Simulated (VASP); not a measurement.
# GaSb (F-43m) in VASP: settings compared

The runs below take GaSb through elastic constants, single point, with LDA, BLYP.

Program: VASP 6.6.1. These are calculated values, not measurements. Logs are shortened: lines on timing, memory, paths and dates and some standing lists are left out, and cuts for length are marked.

### 1 The cell of the first run

It takes space group F-43m (No. 216, cubic). The conventional cell has a = 6.118 Å, b = 6.118 Å, c = 6.118 Å, α = 90.00°, β = 90.00°, γ = 90.00°. Within 3.5 Å of Sb (site symmetry -43m) lie 4 Ga at 2.65 Å. Ga (site symmetry -43m) has 4 Sb at 2.65 Å within 3.5 Å.

### 2 Elastic constants, LDA

The input, INCAR:

```
SYSTEM = GaSb
PREC = Accurate
ENCUT = 600
EDIFF = 1E-8
ISMEAR = -1
SIGMA = 0.05
LREAL = .FALSE.
LASPH = .TRUE.
NELM = 100
ALGO = Normal
ISIF = 3
LWAVE = .FALSE.
LCHARG = .FALSE.
NBANDS = 16
IBRION = 6
NFREE = 2
POTIM = 0.015
NSW = 1
```

The input, KPOINTS:

```
regular mesh
0
G
  6 6 6
  0 0 0
```

The input, POSCAR:

```
GaSb
1.0
    0.0000000000      3.0590000000      3.0590000000
    3.0590000000      0.0000000000      3.0590000000
    3.0590000000      3.0590000000      0.0000000000
Sb Ga
1 1
Direct
    0.7500000000      0.7500000000      0.7500000000
    0.0000000000      0.0000000000      0.0000000000
```

Potentials or basis: VASP PAW LDA potentials, release 64 (Sb, Ga_d).

Launch:

```
cat potpaw_LDA.64/Sb/POTCAR potpaw_LDA.64/Ga_d/POTCAR > POTCAR
mpirun -np 1 vasp_std > vasp.out
```

OUTCAR:

```text
SYSTEM = GaSb
   PREC = Accurate
   ENCUT = 600
   EDIFF = 1E-8
   ISMEAR = -1
   LREAL = .FALSE.
   LASPH = .TRUE.
   NELM = 100
   ISIF = 3
   IBRION = 6
   NFREE = 2
   POTIM = 0.015
   NSW = 1

 ion  position               nearest neighbor table
   1  0.750  0.750  0.750-   2 2.65   2 2.65   2 2.65   2 2.65
   2  0.000  0.000  0.000-   1 2.65   1 2.65   1 2.65   1 2.65

  LATTYP: Found a face centered cubic cell.
 ALAT       =     6.1180000000

  Lattice vectors:

 A1 = (   0.0000000000,   3.0590000000,   3.0590000000)
 A2 = (   3.0590000000,   0.0000000000,   3.0590000000)
 A3 = (   3.0590000000,   3.0590000000,   0.0000000000)

Analysis of symmetry for initial positions (statically):
=====================================================================
 Subroutine PRICEL returns:
 Original cell was already a primitive cell.

 Routine SETGRP: Setting up the symmetry group for a
 face centered cubic supercell.

 Subroutine GETGRP returns: Found 24 space group operations
 (whereof 24 operations were pure point group operations)
 out of a pool of 48 trial point group operations.

The static configuration has the point symmetry T_d .

Analysis of symmetry for dynamics (positions and initial velocities):
=====================================================================
 Subroutine PRICEL returns:
 Original cell was already a primitive cell.

 Routine SETGRP: Setting up the symmetry group for a
 face centered cubic supercell.

 Subroutine GETGRP returns: Found 24 space group operations
 (whereof 24 operations were pure point group operations)
 out of a pool of 48 trial point group operations.

The dynamic configuration has the point symmetry T_d .

 Subroutine INISYM returns: Found 24 space group operations
 (whereof 24 operations are pure point group operations),
 and found     1 'primitive' translations

----------------------------------------------------------------------------------------

                                     Primitive cell

  volume of cell :      57.2491

  direct lattice vectors                    reciprocal lattice vectors
     0.000000000  3.059000000  3.059000000    -0.163452109  0.163452109  0.163452109
     3.059000000  0.000000000  3.059000000     0.163452109 -0.163452109  0.163452109
     3.059000000  3.059000000  0.000000000     0.163452109  0.163452109 -0.163452109

  length of vectors
     4.326079287  4.326079287  4.326079287     0.283107357  0.283107357  0.283107357

  position of ions in fractional coordinates (direct lattice)
     0.750000000  0.750000000  0.750000000
     0.000000000  0.000000000  0.000000000

  ion indices of the primitive-cell ions
   primitive index   ion index
                 1           1
                 2           2

----------------------------------------------------------------------------------------

 KPOINTS: regular mesh

Automatic generation of k-mesh.
 Grid dimensions read from file:
 generate k-points for:    6    6    6

 Generating k-lattice:

  Cartesian coordinates                     Fractional coordinates (reciprocal lattice)
    -0.027242018  0.027242018  0.027242018     0.166666667  0.000000000  0.000000000
     0.027242018 -0.027242018  0.027242018     0.000000000  0.166666667  0.000000000
     0.027242018  0.027242018 -0.027242018     0.000000000  0.000000000  0.166666667

  Length of vectors
     0.047184559  0.047184559  0.047184559

  Shift w.r.t. Gamma in fractional coordinates (k-lattice)
     0.000000000  0.000000000  0.000000000

 Subroutine IBZKPT returns following result:
 ===========================================

 Found     16 irreducible k-points:

 Following reciprocal coordinates:
            Coordinates               Weight
  0.000000  0.000000  0.000000      1.000000
  0.166667  0.000000  0.000000      8.000000
  0.333333  0.000000  0.000000      8.000000
  0.500000  0.000000  0.000000      4.000000
  0.166667  0.166667  0.000000      6.000000
  0.333333  0.166667  0.000000     24.000000
[... 8 lines left out ...]
 -0.333333  0.333333  0.166667     24.000000
 -0.333333  0.500000  0.166667     12.000000
   k-points           NKPTS =     16   k-points in BZ     NKDIM =     16   number of bands    NBANDS=     16
   number of dos      NEDOS =    301   number of ions     NIONS =      2
   total plane-waves  NPLWV =  46656
   dimension x,y,z NGX =    36 NGY =   36 NGZ =   36
   dimension x,y,z NGXF=    72 NGYF=   72 NGZF=   72
   ions per type =               1   1
   NGX,Y,Z   is equivalent  to a cutoff of  13.83, 13.83, 13.83 a.u.
[... 46 lines left out ...]
 maximum number of plane-waves:      1932
 NGX is ok and might be reduce to    36
   NGX = 17   NGY = 17   NGZ = 17

--------------------------------------- Ionic step        1  -------------------------------------------

 number of electron      18.0000006 magnetization

 Free energy of the ion-electron system (eV)
  ---------------------------------------------------
  ext. energy  EPLUGINS =         0.00000000
  ---------------------------------------------------
  free energy    TOTEN  =        -8.63257320 eV

  energy without entropy =       -8.63153913  energy(sigma->0) =       -8.63205617

------------------------ aborting loop because EDIFF is reached ----------------------------------------

  FORCE on cell =-STRESS in cart. coord.  units (eV):
  Direction    XX          YY          ZZ          XY          YZ          ZX
  --------------------------------------------------------------------------------------
  -------------------------------------------------------------------------------------
  Total       -0.5300559     -0.5300559     -0.5300559     -0.0000000      0.0000000     -0.0000000
  in kB      -14.8341886    -14.8341886    -14.8341886     -0.0000000      0.0000000     -0.0000000
  external PRESSURE =     -14.8341886 kB  Pullay stress =       0.0000000 kB
[... 89 lines left out ...]
  FREE ENERGIE OF THE ION-ELECTRON SYSTEM (eV)
  ---------------------------------------------------
  free  energy   TOTEN  =        -8.6374164630 eV

  energy  without entropy=       -8.6364017063  energy(sigma->0) =       -8.63690908

 E-fermi :   4.5721     XC(G=0):  -9.3310

 val. band max:        4.5631255399   @ k =   0.0000   0.0000   0.0000
 cond. band min:       4.7943318568   @ k =   0.5000   0.0000   0.0000
 fundamental gap:      0.2312063169
 Fermi energy:         4.5720885785

 k-point     1 :       0.0000    0.0000    0.0000
  band No.  band energies     occupation
      1     -10.5893      2.00000
      2     -10.5875      2.00000
      3     -10.5875      2.00000
      4     -10.5421      2.00000
      5     -10.5405      2.00000
      6      -6.8809      2.00000
[... 433 lines left out ...]
      3     -10.5682      2.00000
      4     -10.5501      2.00000
      5     -10.5380      2.00000
      6      -4.7787      2.00000
[... 8 lines left out ...]
     15      14.6801      0.00000
     16      15.0753      0.00000

 [... further k-points ...]

[... ionic steps 4 to 14 ...]

--------------------------------------- Ionic step       15  -------------------------------------------

 number of electron      18.0000005 magnetization

------------------------ aborting loop because EDIFF is reached ----------------------------------------
[... 67 lines left out ...]
--------------------------------------- Ionic step       17  -------------------------------------------

 number of electron      18.0000002 magnetization

 Free energy of the ion-electron system (eV)
  ---------------------------------------------------
  ext. energy  EPLUGINS =         0.00000000
  ---------------------------------------------------
  free energy    TOTEN  =        -8.63176541 eV

  energy without entropy =       -8.63079656  energy(sigma->0) =       -8.63128098

 E-fermi :   4.7265     XC(G=0):  -9.3943

 val. band max:        4.6873683022   @ k =   0.0000   0.0000   0.0000
 cond. band min:       4.7306709968   @ k =   0.0000   0.0000   0.0000
 fundamental gap:      0.0433026946
 Fermi energy:         4.7264509315

 k-point     1 :       0.0000    0.0000    0.0000
  band No.  band energies     occupation
      1     -10.4656      2.00000
      2     -10.4646      2.00000
      3     -10.4635      2.00000
      4     -10.4155      2.00000
      5     -10.4155      2.00000
      6      -6.8312      2.00000
[... 433 lines left out ...]
      3     -10.4513      2.00000
      4     -10.4181      2.00000
      5     -10.4146      2.00000
      6      -5.0842      2.00000
[... 8 lines left out ...]
     15      14.3443      0.00000
     16      14.5229      0.00000

 [... further k-points ...]

------------------------ aborting loop because EDIFF is reached ----------------------------------------

  FORCE on cell =-STRESS in cart. coord.  units (eV):
  Direction    XX          YY          ZZ          XY          YZ          ZX
  --------------------------------------------------------------------------------------
  -------------------------------------------------------------------------------------
  Total       -0.5293845     -0.5288898     -0.5288898      0.0000000      0.0991053      0.0000000
  in kB      -14.8154006    -14.8015546    -14.8015546      0.0000000      2.7735696      0.0000000
  external PRESSURE =     -14.8061699 kB  Pullay stress =       0.0000000 kB
[... 17 lines left out ...]
  FREE ENERGIE OF THE ION-ELECTRON SYSTEM (eV)
  ---------------------------------------------------
  free  energy   TOTEN  =        -8.6317654079 eV

  energy  without entropy=       -8.6307965551  energy(sigma->0) =       -8.63128098

 INTERNAL STRAIN TENSORS FROM STRAINED CELLS
 ============================================

 INTERNAL STRAIN TENSOR FOR ION    1 for displacements in x,y,z  (eV/Angst):
          X           Y           Z          XY          YZ          ZX
  --------------------------------------------------------------------------------
  x    -0.00000    -0.00000     0.00000     0.00000     6.59106     0.00000
  y    -0.00000     0.00000     0.00000     0.00000     0.00000     6.59093
  z    -0.00000     0.00000    -0.00000     6.59001     0.00000    -0.00000

 INTERNAL STRAIN TENSORS FROM DISPLACED ATOMS
 ============================================

 INTERNAL STRAIN TENSOR FOR ION    1 for displacements in x,y,z  (eV/Angst):
          X           Y           Z          XY          YZ          ZX
  --------------------------------------------------------------------------------
  x     0.00000     0.00000     0.00000     0.00000     6.59762     0.00000
  y     0.00000     0.00000     0.00000     0.00000     0.00000     6.59762
  z     0.00000     0.00000     0.00000     6.59762     0.00000     0.00000

 INTERNAL STRAIN TENSOR FOR ION    2 for displacements in x,y,z  (eV/Angst):
          X           Y           Z          XY          YZ          ZX
  --------------------------------------------------------------------------------
  x     0.00000     0.00000     0.00000     0.00000    -6.60544     0.00000
  y     0.00000    -0.00000     0.00000     0.00000     0.00000    -6.60544
  z     0.00000     0.00000     0.00000    -6.60544     0.00000     0.00000

 Eigenvectors and eigenvalues of the dynamical matrix
 ----------------------------------------------------

   1 f  =    6.292698 THz    39.538189 2PiTHz  209.901817 cm-1    26.024497 meV
             X         Y         Z           dx          dy          dz
      4.588500  4.588500  4.588500     0.000000   -0.603212   -0.000000
      0.000000  0.000000  0.000000     0.000000    0.797581   -0.000000
[... 21 lines left out ...]
   6 f/i=    0.001803 THz     0.011328 2PiTHz    0.060140 cm-1     0.007456 meV
             X         Y         Z           dx          dy          dz
      4.588500  4.588500  4.588500    -0.032580    0.722494    0.336268
      0.000000  0.000000  0.000000    -0.024640    0.546424    0.254320

--------------------------------------------------------------------------------------------------------

 ELASTIC MODULI CONTR FROM IONIC RELAXATION (kBar)
 Direction    XX          YY          ZZ          XY          YZ          ZX
 --------------------------------------------------------------------------------
 XX          -0.0000     -0.0000     -0.0000      0.0000      0.0000      0.0000
 YY          -0.0000     -0.0000     -0.0000      0.0000      0.0000     -0.0000
 ZZ          -0.0000     -0.0000     -0.0000      0.0000      0.0000      0.0000
 XY           0.0000      0.0000      0.0000   -169.8213     -0.0000      0.0000
 YZ           0.0000      0.0000      0.0000     -0.0000   -169.8213      0.0000
 ZX           0.0000     -0.0000      0.0000      0.0000     -0.0000   -169.8213
 --------------------------------------------------------------------------------

 TOTAL ELASTIC MODULI (kBar)
 Direction    XX          YY          ZZ          XY          YZ          ZX
 --------------------------------------------------------------------------------
 XX         779.8173    344.0864    344.0864      0.0000      0.0000      0.0000
 YY         344.0864    779.8173    344.0864      0.0000      0.0000     -0.0000
 ZZ         344.0864    344.0864    779.8173      0.0000      0.0000      0.0000
 XY           0.0000      0.0000      0.0000    357.5335     -0.0000      0.0000
 YZ           0.0000      0.0000      0.0000     -0.0000    357.5335      0.0000
 ZX           0.0000     -0.0000      0.0000      0.0000     -0.0000    357.5335
 --------------------------------------------------------------------------------
```

Wall time 18 min (1 thread of Intel Xeon 8259CL, shared host); peak memory 0.28 GiB.

Results:

* Elastic constants C11, C12, C44: 76, 33, 36 GPa
* Voigt bulk modulus: 47 GPa
* Highest phonon frequency at Γ, LO-TO splitting left out: 210 cm⁻¹

Phonon frequencies in cm⁻¹ (negative: imaginary):
| q point | frequencies |
| --- | --- |
| (0.000, 0.000, 0.000) | 0 0 0 210 210 210 |

Elastic tensor in Voigt notation (GPa, in the Cartesian axes of the cell as first typed):
```
76 33 33  0  0  0
33 76 33  0  0  0
33 33 76  0  0  0
 0  0  0 36  0  0
 0  0  0  0 36  0
 0  0  0  0  0 36
```

Clamped-ion elastic tensor (GPa):
```
76 33 33  0  0  0
33 76 33  0  0  0
33 33 76  0  0  0
 0  0  0 53  0  0
 0  0  0  0 53  0
 0  0  0  0  0 53
```

Note on the elastic constants: the cell is under a tension of 1.5 GPa (a pressure of −1.5 GPa), the mean of the first three numbers on OUTCAR's first "in kB" line. By the convention of its IBRION = 6 tables, VASP leaves the pressure out of the nine constants of the upper-left block (C11, C12, …, C33). The slopes of stress against strain, which give the moduli and decide stability, include it. So 1.5 GPa was taken from those nine, and the others, such as C44, are unchanged. That makes C11 76 GPa in place of 78, and the Voigt bulk modulus 47 GPa in place of 49. The table in the OUTCAR excerpt is as VASP printed it.

Caveat: the cell is under stress, which shifts elastic constants; spin-orbit coupling is left out, which moves the levels of the heavy elements.

[end of part 1 of 2]
